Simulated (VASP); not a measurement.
# LaPd2 (Fm-3m) in VASP: single point with PBEsol

Aim: the single point of LaPd2 with PBEsol.

All numbers are computed with VASP 6.6.1; they aren't measurements. Logs are shortened: lines on timing, memory, paths and dates and some standing lists are left out, and cuts for length are marked.

### Step 1. The cell of the first run

The structure is cubic, space group Fm-3m (No. 225). The conventional cell has a = 6.224 Å, b = 6.224 Å, c = 6.224 Å, α = 90.00°, β = 90.00°, γ = 90.00°. La (site symmetry m-3m) has 8 Pd at 2.70 Å within 3.6 Å. Pd (site symmetry -43m) has 4 La at 2.70 Å and 6 Pd at 3.11 Å within 3.6 Å.

### Step 2. Single point, PBEsol

Input file INCAR:

```
SYSTEM = LaPd2
ALGO = Normal
EDIFF = 1E-6
ENCUT = 500
GGA = PS
GGA_COMPAT = .False.
ISIF = 2
ISMEAR = -1
ISYM = 0
LASPH = .True.
LCHARG = .False.
LMAXMIX = 6
LREAL = .False.
LWAVE = .False.
NBANDS = 22
NELM = 200
PREC = Accurate
SIGMA = 0.1
```

Input file KPOINTS:

```
k-points
0
Gamma
  5 5 5
  0 0 0
```

Input file POSCAR:

```
LaPd2
1.0
    0.0000000000      3.1119570000      3.1119570000
    3.1119570000      0.0000000000      3.1119570000
    3.1119570000      3.1119570000      0.0000000000
La Pd
1 2
Direct
    0.0000000000      0.0000000000      0.0000000000
    0.2500000000      0.2500000000      0.2500000000
    0.7500000000      0.7500000000      0.7500000000
```

Potentials or basis: VASP PAW PBE potentials, release 64 (La, Pd).

Command:

```bash
> cat potpaw_PBE.64/La/POTCAR potpaw_PBE.64/Pd/POTCAR > POTCAR
> mpirun -np 1 vasp_std > vasp.out
```

OUTCAR:

```text
SYSTEM = LaPd2
   EDIFF = 1E-6
   ENCUT = 500
   GGA = PS
   ISIF = 2
   ISMEAR = -1
   ISYM = 0
   LASPH = .True.
   LREAL = .False.
   NELM = 200
   PREC = Accurate

 ion  position               nearest neighbor table
   1  0.000  0.000  0.000-   3 2.70   3 2.70   3 2.70   2 2.70   3 2.70   2 2.70   2 2.70   2 2.70

   2  0.250  0.250  0.250-   1 2.70   1 2.70   1 2.70   1 2.70   3 3.11   3 3.11   3 3.11   3 3.11
                             3 3.11   3 3.11
   3  0.750  0.750  0.750-   1 2.70   1 2.70   1 2.70   1 2.70   2 3.11   2 3.11   2 3.11   2 3.11
                             2 3.11   2 3.11

IMPORTANT INFORMATION: All symmetrisations will be switched off!
NOSYMM: (Re-)initialisation of all symmetry stuff for point group C_1.

----------------------------------------------------------------------------------------

                                     Primitive cell

  volume of cell :      60.2741

  direct lattice vectors                    reciprocal lattice vectors
     0.000000000  3.111957000  3.111957000    -0.160670601  0.160670601  0.160670601
     3.111957000  0.000000000  3.111957000     0.160670601 -0.160670601  0.160670601
     3.111957000  3.111957000  0.000000000     0.160670601  0.160670601 -0.160670601

  length of vectors
     4.400971795  4.400971795  4.400971795     0.278289643  0.278289643  0.278289643

  position of ions in fractional coordinates (direct lattice)
     0.000000000  0.000000000  0.000000000
     0.250000000  0.250000000  0.250000000
     0.750000000  0.750000000  0.750000000

  ion indices of the primitive-cell ions
   primitive index   ion index
                 1           1
                 2           2
                 3           3

----------------------------------------------------------------------------------------

 KPOINTS: k-points

Automatic generation of k-mesh.
 Grid dimensions read from file:
 generate k-points for:    5    5    5

 Generating k-lattice:

  Cartesian coordinates                     Fractional coordinates (reciprocal lattice)
    -0.032134120  0.032134120  0.032134120     0.200000000  0.000000000  0.000000000
     0.032134120 -0.032134120  0.032134120     0.000000000  0.200000000  0.000000000
     0.032134120  0.032134120 -0.032134120     0.000000000  0.000000000  0.200000000

  Length of vectors
     0.055657929  0.055657929  0.055657929

[... 43 lines left out ...]
 SYSTEM =  LaPd2
   PREC   = accura    normal or accurate (medium, high low for compatibility)
   ISTART =      0    job   : 0-new  1-cont  2-samecut
   ICHARG =      2    charge: 1-file 2-atom 10-const
   ISPIN  =      1    spin polarized calculation?
   LNONCOLLINEAR =      F non collinear calculations
   LSORBIT =      F    spin-orbit coupling
   LASPH  =      T    aspherical Exc in radial PAW
   ENCUT  =  500.0 eV  36.75 Ry    6.06 a.u.   8.02  8.02  8.02*2*pi/ulx,y,z
   NELM   =    200;   NELMIN=  2; NELMDL= -5     # of ELM steps
   EDIFF  = 0.1E-05   stopping-criterion for ELM
   LREAL  =      F    real-space projection
   EDIFFG = 0.1E-04   stopping-criterion for IOM
   NSW    =      0    number of steps for IOM
   IBRION =     -1    ionic relax: 0-MD 1-quasi-New 2-CG
   NFREE  =      0    steps in history (QN), initial steepest desc. (CG)
   ISIF   =      2    stress and relaxation
   ISYM   =      0    0-nonsym 1-usesym 2-fastsym
   POTIM  = 0.5000    time-step for ionic-motion
   TEBEG  =    0.0;   TEEND  =   0.0 temperature during run
   PSTRESS=    0.0 pullay stress
   NELECT =      31.0000    total number of electrons
   NUPDOWN=      -1.0000    fix difference up-down
   EMIN   =  10.00;   EMAX   =-10.00  energy-range for DOS
   EFERMI =   0.00;   METHOD = LEGACY
   ISMEAR =    -1;   SIGMA  =   0.10  broadening in eV -4-tet -1-fermi 0-gaus
   EFERMI_NEDOS =   21; number of points for ismear=-14 and -15
   IALGO  =     38    algorithm
   IMIX   =      4    mixing-type and parameters
     AMIX     =   0.40;   BMIX     =  1.00
     AMIX_MAG =   1.60;   BMIX_MAG =  1.00
  volume/ion in A,a.u.               =      20.09       135.58
  Fermi-wavevector in a.u.,A,eV,Ry     =   1.311652  2.478662 23.407868  1.720430
  Thomas-Fermi vector in A             =   2.442098
   LORBIT       =      0    0 simple, 1 ext, 2 COOP (PROOUT), +10 PAW based schemes
   GGA     = PS    functional components
   LHFCALC =     F    Hartree Fock is set to
   AEXX    =    0.0000 exact exchange contribution
   IVDW    =     0    specifies the selected vdW correction
   LEPSILON=     F    determine dielectric tensor
   LRPA    =     F    only Hartree local field effects (RPA)
 non-spin polarized calculation
  energy-cutoff  :      500.00
  volume of cell :       60.27
 maximum number of plane-waves:      1538
   NGX = 17   NGY = 17   NGZ = 17

 number of electron      30.9999998 magnetization

 Free energy of the ion-electron system (eV)
  ---------------------------------------------------
  ext. energy  EPLUGINS =         0.00000000
  ---------------------------------------------------
  free energy    TOTEN  =       -17.11768485 eV

  energy without entropy =      -17.03654483  energy(sigma->0) =      -17.07711484

 E-fermi :  10.0095     XC(G=0): -11.7115

 val. band max:        9.8226361355   @ k =   0.2000   0.4000   0.4000
 cond. band min:      10.0520560273   @ k =   0.2000   0.0000  -0.4000
 fundamental gap:      0.2294198918
 Fermi energy:        10.0094914479

 k-point     1 :       0.0000    0.0000    0.0000
  band No.  band energies     occupation
      1     -22.1716      2.00000
      2      -6.3218      2.00000
      3      -6.3218      2.00000
      4      -6.3218      2.00000
      5       4.4114      2.00000
      6       4.4114      2.00000
[... 589 lines left out ...]
     21      12.9429      0.00000
     22      13.0812      0.00000

 [... further k-points ...]
[... 5 lines left out ...]
  --------------------------------------------------------------------------------------
  -------------------------------------------------------------------------------------
  Total        7.4876552      7.4876634      7.4876638      0.0000015      0.0000242      0.0000486
  in kB      199.0332612    199.0334796    199.0334922      0.0000412      0.0006423      0.0012912
  external PRESSURE =     199.0334110 kB  Pullay stress =       0.0000000 kB

 VOLUME and BASIS-vectors are now :
 -----------------------------------------------------------------------------
  energy-cutoff  :      500.00
  volume of cell :       60.27
      direct lattice vectors                 reciprocal lattice vectors
     0.000000000  3.111957000  3.111957000    -0.160670601  0.160670601  0.160670601
     3.111957000  0.000000000  3.111957000     0.160670601 -0.160670601  0.160670601
     3.111957000  3.111957000  0.000000000     0.160670601  0.160670601 -0.160670601

 POSITION                                       TOTAL-FORCE (eV/Angst)
 -----------------------------------------------------------------------------------
      0.00000      0.00000      0.00000         0.000006      0.000005     -0.000000
      1.55598      1.55598      1.55598        -0.000008     -0.000005      0.000001
      4.66794      4.66794      4.66794         0.000001     -0.000000     -0.000001
 -----------------------------------------------------------------------------------
    total drift:                                0.000002      0.000004     -0.000003

  FREE ENERGIE OF THE ION-ELECTRON SYSTEM (eV)
  ---------------------------------------------------
  free  energy   TOTEN  =       -17.1176848452 eV

  energy  without entropy=      -17.0365448338  energy(sigma->0) =      -17.07711484
```

Run time: 91 s. Hardware: 1 thread of Intel Xeon 8481C, shared host; peak memory 0.24 GiB.

What came out:

```
Free energy            : -17.1177 eV
Pressure               : 19.9 GPa
Band gap on the k mesh : zero (an odd number of electrons rules out a gap without spin polarisation)
```

Caveat: the cell stands under pressure; the PAW data sets were made with another functional, which shifts forces and pressure a little; spin-orbit coupling is left out, which moves the levels of the heavy elements.

The gap in the log of VASP goes by the Fermi energy; the results here count the filled bands.